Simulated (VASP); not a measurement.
# TiAsS3 (Pm-3m) in VASP: a series of runs

The runs below take TiAsS3 through single point, relaxation of cell and atoms, with PBE.

Program: VASP 6.6.1. These are calculated values, not measurements. Logs are shortened: lines on timing, memory, paths and dates and some standing lists are left out, and cuts for length are marked.

### 1 The cell of the first run

It takes space group Pm-3m (No. 221, cubic). The conventional cell has a = 4.715 Å, b = 4.715 Å, c = 4.715 Å, α = 90.00°, β = 90.00°, γ = 90.00°. Within 3.1 Å of Ti (site symmetry m-3m) lie 6 S at 2.36 Å. Within 4.4 Å of As (site symmetry m-3m) lie 12 S at 3.33 Å and 8 Ti at 4.08 Å. Within 3.1 Å of S (site symmetry 4/mmm) lie 2 Ti at 2.36 Å.

The cell was generated, and may not be a known phase.

### 2 Single point, PBE, collinear spin

INCAR reads:

```
SYSTEM = TiAsS3
ALGO     = Normal         ! electronic algorithm
EDIFF    = 1E-6           ! SCF threshold, eV
ENCUT    = 500            ! plane-wave cutoff, eV
GGA      = PE             ! functional
GGA_COMPAT= .FALSE.      
ISIF     = 2              ! what is computed and relaxed
ISMEAR   = 0              ! smearing method
ISPIN    = 2              ! spin polarisation
LASPH    = .TRUE.         ! aspherical terms in the spheres
LCHARG   = .FALSE.        ! write CHGCAR
LMAXMIX  = 4              ! l up to which the mixer works
LORBIT   = 11             ! projections on sites
LREAL    = .FALSE.        ! projectors in reciprocal space
LWAVE    = .FALSE.        ! write WAVECAR
MAGMOM   = 1 0 0 0 0      ! initial moments
NBANDS   = 30             ! bands
NELM     = 200            ! most SCF steps
PREC     = Accurate       ! precision mode
SIGMA    = 0.15           ! smearing width, eV
```

KPOINTS reads:

```
k-points
0
G
  3 3 3
  0 0 0
```

POSCAR reads:

```
TiAsS3
1.0
    4.7150670070      0.0000000000      0.0000000000
    0.0000000000      4.7150670070      0.0000000000
    0.0000000000      0.0000000000      4.7150670070
Ti As S
1 1 3
Direct
    0.0000000000      0.0000000000      0.0000000000
    0.5000000000      0.5000000000      0.5000000000
    0.5000000000      0.0000000000      0.0000000000
    0.0000000000      0.0000000000      0.5000000000
    0.0000000000      0.5000000000      0.0000000000
```

Potentials or basis: VASP PAW PBE potentials, release 64 (Ti_sv, As, S).

The run is started by

```sh
$ cat potpaw_PBE.64/Ti_sv/POTCAR potpaw_PBE.64/As/POTCAR potpaw_PBE.64/S/POTCAR > POTCAR
$ mpirun -np 1 vasp_std > vasp.out
```

OUTCAR:

```text
SYSTEM = TiAsS3
   EDIFF = 1E-6
   ENCUT = 500
   GGA = PE
   ISIF = 2
   ISMEAR = 0
   ISPIN = 2
   LASPH = .TRUE.
   LORBIT = 11
   LREAL = .FALSE.
   NELM = 200
   PREC = Accurate

 ion  position               nearest neighbor table
   1  0.000  0.000  0.000-   3 2.36   4 2.36   5 2.36   4 2.36   5 2.36   3 2.36
   2  0.500  0.500  0.500-
   3  0.500  0.000  0.000-   1 2.36   1 2.36
   4  0.000  0.000  0.500-   1 2.36   1 2.36
   5  0.000  0.500  0.000-   1 2.36   1 2.36

  LATTYP: Found a simple cubic cell.
 ALAT       =     4.7150670070

  Lattice vectors:

 A1 = (   4.7150670070,   0.0000000000,   0.0000000000)
 A2 = (   0.0000000000,   4.7150670070,   0.0000000000)
 A3 = (   0.0000000000,   0.0000000000,   4.7150670070)

Analysis of symmetry for initial positions (statically):
=====================================================================
 Subroutine PRICEL returns:
 Original cell was already a primitive cell.

 Routine SETGRP: Setting up the symmetry group for a
 simple cubic supercell.

 Subroutine GETGRP returns: Found 48 space group operations
 (whereof 48 operations were pure point group operations)
 out of a pool of 48 trial point group operations.

The static configuration has the point symmetry O_h .

Analysis of symmetry for dynamics (positions and initial velocities):
=====================================================================
 Subroutine PRICEL returns:
 Original cell was already a primitive cell.

 Routine SETGRP: Setting up the symmetry group for a
 simple cubic supercell.

 Subroutine GETGRP returns: Found 48 space group operations
 (whereof 48 operations were pure point group operations)
 out of a pool of 48 trial point group operations.

The dynamic configuration has the point symmetry O_h .

Analysis of structural, dynamic, and magnetic symmetry:
=====================================================================
 Subroutine PRICEL returns:
 Original cell was already a primitive cell.

 Routine SETGRP: Setting up the symmetry group for a
 simple cubic supercell.

 Subroutine GETGRP returns: Found 48 space group operations
 (whereof 48 operations were pure point group operations)
 out of a pool of 48 trial point group operations.

The overall configuration has the point symmetry O_h .

 Subroutine INISYM returns: Found 48 space group operations
 (whereof 48 operations are pure point group operations),
 and found     1 'primitive' translations

----------------------------------------------------------------------------------------

                                     Primitive cell

  volume of cell :     104.8247

  direct lattice vectors                    reciprocal lattice vectors
     4.715067007  0.000000000  0.000000000     0.212086063  0.000000000  0.000000000
     0.000000000  4.715067007  0.000000000     0.000000000  0.212086063  0.000000000
     0.000000000  0.000000000  4.715067007     0.000000000  0.000000000  0.212086063

  length of vectors
     4.715067007  4.715067007  4.715067007     0.212086063  0.212086063  0.212086063

  position of ions in fractional coordinates (direct lattice)
     0.000000000  0.000000000  0.000000000
     0.500000000  0.500000000  0.500000000
     0.500000000  0.000000000  0.000000000
     0.000000000  0.000000000  0.500000000
     0.000000000  0.500000000  0.000000000

  ion indices of the primitive-cell ions
   primitive index   ion index
                 1           1
                 2           2
                 3           3
                 4           4
                 5           5

----------------------------------------------------------------------------------------

 KPOINTS: k-points

Automatic generation of k-mesh.
 Grid dimensions read from file:
 generate k-points for:    3    3    3

 Generating k-lattice:

  Cartesian coordinates                     Fractional coordinates (reciprocal lattice)
     0.070695354  0.000000000  0.000000000     0.333333333  0.000000000  0.000000000
     0.000000000  0.070695354  0.000000000     0.000000000  0.333333333  0.000000000
     0.000000000  0.000000000  0.070695354     0.000000000  0.000000000  0.333333333

  Length of vectors
     0.070695354  0.070695354  0.070695354

  Shift w.r.t. Gamma in fractional coordinates (k-lattice)
     0.000000000  0.000000000  0.000000000

 Subroutine IBZKPT returns following result:
 ===========================================

 Found      4 irreducible k-points:

 Following reciprocal coordinates:
            Coordinates               Weight
  0.000000  0.000000  0.000000      1.000000
  0.333333  0.000000  0.000000      6.000000
  0.333333  0.333333  0.000000     12.000000
  0.333333  0.333333  0.333333      8.000000
   k-points           NKPTS =      4   k-points in BZ     NKDIM =      4   number of bands    NBANDS=     30
   number of dos      NEDOS =    301   number of ions     NIONS =      5
   total plane-waves  NPLWV =  46656
   dimension x,y,z NGX =    36 NGY =   36 NGZ =   36
   dimension x,y,z NGXF=    72 NGYF=   72 NGZF=   72
   ions per type =               1   1   3
   NGX,Y,Z   is equivalent  to a cutoff of  12.69, 12.69, 12.69 a.u.
   NGXF,Y,Z  is equivalent  to a cutoff of  25.39, 25.39, 25.39 a.u.
 SYSTEM =  TiAsS3
   PREC   = accura    normal or accurate (medium, high low for compatibility)
   ISTART =      0    job   : 0-new  1-cont  2-samecut
   ICHARG =      2    charge: 1-file 2-atom 10-const
   ISPIN  =      2    spin polarized calculation?
   LNONCOLLINEAR =      F non collinear calculations
   LSORBIT =      F    spin-orbit coupling
   LASPH  =      T    aspherical Exc in radial PAW
   ENCUT  =  500.0 eV  36.75 Ry    6.06 a.u.   8.60  8.60  8.60*2*pi/ulx,y,z
   NELM   =    200;   NELMIN=  2; NELMDL= -5     # of ELM steps
   EDIFF  = 0.1E-05   stopping-criterion for ELM
   LREAL  =      F    real-space projection
   EDIFFG = 0.1E-04   stopping-criterion for IOM
   NSW    =      0    number of steps for IOM
   IBRION =     -1    ionic relax: 0-MD 1-quasi-New 2-CG
   NFREE  =      0    steps in history (QN), initial steepest desc. (CG)
   ISIF   =      2    stress and relaxation
   ISYM   =      2    0-nonsym 1-usesym 2-fastsym
   POTIM  = 0.5000    time-step for ionic-motion
   TEBEG  =    0.0;   TEEND  =   0.0 temperature during run
   PSTRESS=    0.0 pullay stress
   NELECT =      35.0000    total number of electrons
   NUPDOWN=      -1.0000    fix difference up-down
   EMIN   =  10.00;   EMAX   =-10.00  energy-range for DOS
   EFERMI =   0.00;   METHOD = LEGACY
   ISMEAR =     0;   SIGMA  =   0.15  broadening in eV -4-tet -1-fermi 0-gaus
   EFERMI_NEDOS =   21; number of points for ismear=-14 and -15
   IALGO  =     38    algorithm
   IMIX   =      4    mixing-type and parameters
     AMIX     =   0.40;   BMIX     =  1.00
     AMIX_MAG =   1.60;   BMIX_MAG =  1.00
  volume/ion in A,a.u.               =      20.96       141.48
  Fermi-wavevector in a.u.,A,eV,Ry     =   1.135733  2.146224 17.550017  1.289890
  Thomas-Fermi vector in A             =   2.272438
   LORBIT       =     11    0 simple, 1 ext, 2 COOP (PROOUT), +10 PAW based schemes
   GGA     = PE    functional components
   LHFCALC =     F    Hartree Fock is set to
   AEXX    =    0.0000 exact exchange contribution
   IVDW    =     0    specifies the selected vdW correction
   LEPSILON=     F    determine dielectric tensor
   LRPA    =     F    only Hartree local field effects (RPA)
 spin polarized calculation
 Gauss-broadening in eV      SIGMA  =   0.15
  energy-cutoff  :      500.00
  volume of cell :      104.82
 maximum number of plane-waves:      2682
 NGX is ok and might be reduce to    36
   NGX = 17   NGY = 17   NGZ = 17

 number of electron      35.0000001 magnetization       0.0004355

 number of electron      35.0000001 magnetization      -0.0006267

 Free energy of the ion-electron system (eV)
  ---------------------------------------------------
  ext. energy  EPLUGINS =         0.00000000
  ---------------------------------------------------
  free energy    TOTEN  =       -24.85687636 eV

  energy without entropy =      -24.75680321  energy(sigma->0) =      -24.80683979

 E-fermi :   4.4622     XC(G=0):  -9.8572

 val. band max:        4.4532966550   @ k =   0.3333   0.3333   0.3333
 cond. band min:       4.5425136828   @ k =   0.0000   0.0000   0.0000
 fundamental gap:      0.0892170278
 Fermi energy:         4.4621779715

 spin component 1

 k-point     1 :       0.0000    0.0000    0.0000
  band No.  band energies     occupation
      1     -53.0455      1.00000
      2     -29.3004      1.00000
      3     -29.3004      1.00000
      4     -29.3004      1.00000
      5      -9.1029      1.00000
      6      -7.1809      1.00000
[... 21 lines left out ...]
     28      10.6701      0.00000
     29      12.1832      0.00000

 k-point     2 :       0.3333    0.0000    0.0000
  band No.  band energies     occupation
      1     -53.0454      1.00000
      2     -29.3058      1.00000
      3     -29.3003      1.00000
      4     -29.3003      1.00000
      5      -8.6531      1.00000
      6      -7.4814      1.00000
[... 21 lines left out ...]
     28      12.3620      0.00000
     29      12.8606      0.00000

 k-point     3 :       0.3333    0.3333    0.0000
  band No.  band energies     occupation
      1     -53.0453      1.00000
      2     -29.3056      1.00000
      3     -29.3056      1.00000
      4     -29.3002      1.00000
      5      -8.2378      1.00000
      6      -7.3682      1.00000
[... 21 lines left out ...]
     28      13.3349      0.00000
     29      13.8394      0.00000

 k-point     4 :       0.3333    0.3333    0.3333
  band No.  band energies     occupation
      1     -53.0452      1.00000
      2     -29.3055      1.00000
      3     -29.3055      1.00000
      4     -29.3055      1.00000
      5      -7.8621      1.00000
      6      -7.3097      1.00000
[... 21 lines left out ...]
     28      12.5026      0.00000
     29      12.8002      0.00000
 Fermi energy:         4.4621779715

 spin component 2

 k-point     1 :       0.0000    0.0000    0.0000
  band No.  band energies     occupation
      1     -53.0478      1.00000
      2     -29.3028      1.00000
      3     -29.3028      1.00000
      4     -29.3028      1.00000
      5      -9.1026      1.00000
      6      -7.1803      1.00000
[... 21 lines left out ...]
     28      10.6694      0.00000
     29      12.1829      0.00000

 k-point     2 :       0.3333    0.0000    0.0000
  band No.  band energies     occupation
      1     -53.0477      1.00000
      2     -29.3081      1.00000
      3     -29.3027      1.00000
      4     -29.3027      1.00000
      5      -8.6527      1.00000
      6      -7.4808      1.00000
[... 21 lines left out ...]
     28      12.3620      0.00000
     29      12.8603      0.00000

 k-point     3 :       0.3333    0.3333    0.0000
  band No.  band energies     occupation
      1     -53.0476      1.00000
      2     -29.3080      1.00000
      3     -29.3080      1.00000
      4     -29.3025      1.00000
      5      -8.2373      1.00000
      6      -7.3677      1.00000
[... 21 lines left out ...]
     28      13.3347      0.00000
     29      13.8389      0.00000

 k-point     4 :       0.3333    0.3333    0.3333
  band No.  band energies     occupation
      1     -53.0475      1.00000
      2     -29.3078      1.00000
      3     -29.3078      1.00000
      4     -29.3078      1.00000
      5      -7.8616      1.00000
      6      -7.3091      1.00000
[... 21 lines left out ...]
     28      12.5025      0.00000
     29      12.8002      0.00000
 [bands above 29 left out]

------------------------ aborting loop because EDIFF is reached ----------------------------------------

  FORCE on cell =-STRESS in cart. coord.  units (eV):
  Direction    XX          YY          ZZ          XY          YZ          ZX
  --------------------------------------------------------------------------------------
  -------------------------------------------------------------------------------------
  Total       -0.3049381     -0.3049381     -0.3049381      0.0000000     -0.0000000      0.0000000
  in kB       -4.6607802     -4.6607802     -4.6607802      0.0000000     -0.0000000      0.0000000
  external PRESSURE =      -4.6607802 kB  Pullay stress =       0.0000000 kB

 VOLUME and BASIS-vectors are now :
 -----------------------------------------------------------------------------
  energy-cutoff  :      500.00
  volume of cell :      104.82
      direct lattice vectors                 reciprocal lattice vectors
     4.715067007  0.000000000  0.000000000     0.212086063  0.000000000  0.000000000
     0.000000000  4.715067007  0.000000000     0.000000000  0.212086063  0.000000000
     0.000000000  0.000000000  4.715067007     0.000000000  0.000000000  0.212086063

 POSITION                                       TOTAL-FORCE (eV/Angst)
 -----------------------------------------------------------------------------------
      0.00000      0.00000      0.00000         0.000000      0.000000      0.000000
      2.35753      2.35753      2.35753         0.000000      0.000000      0.000000
      2.35753      0.00000      0.00000         0.000000      0.000000      0.000000
      0.00000      0.00000      2.35753         0.000000      0.000000      0.000000
      0.00000      2.35753      0.00000         0.000000      0.000000      0.000000
 -----------------------------------------------------------------------------------
    total drift:                                0.000000      0.000000     -0.000000

  FREE ENERGIE OF THE ION-ELECTRON SYSTEM (eV)
  ---------------------------------------------------
  free  energy   TOTEN  =       -24.8568763573 eV

  energy  without entropy=      -24.7568032134  energy(sigma->0) =      -24.80683979

 total charge

# of ion       s       p       d       tot
------------------------------------------
    1        2.191   6.213   1.839  10.243
    2        1.370   1.018   0.015   2.404
    3        1.361   2.338   0.000   3.698
    4        1.361   2.338   0.000   3.698
    5        1.361   2.338   0.000   3.698
--------------------------------------------------
tot          7.644  14.244   1.854  23.742

 magnetization (x)

# of ion       s       p       d       tot
------------------------------------------
    1       -0.000  -0.000  -0.002  -0.002
    2        0.000   0.000   0.000   0.000
    3        0.000   0.000   0.000   0.000
    4        0.000   0.000   0.000   0.000
    5        0.000   0.000   0.000   0.000
--------------------------------------------------
tot          0.000   0.001  -0.002  -0.001
```

Wall time 94 s (1 thread of Intel Xeon 8481C, shared host); peak memory 0.24 GiB.

Results:

| Property | Result |
| --- | --- |
| Free energy | -24.8569 eV |
| Pressure | -0.5 GPa |
| Net moment | 0.00 μB per cell |
| Valence electrons inside the program's atomic spheres | Ti 10.24; As 2.40; S 3.70 |

Caveat: the k points lie up to 0.44 Å⁻¹ apart.

(Continued in part 2 of 2.)
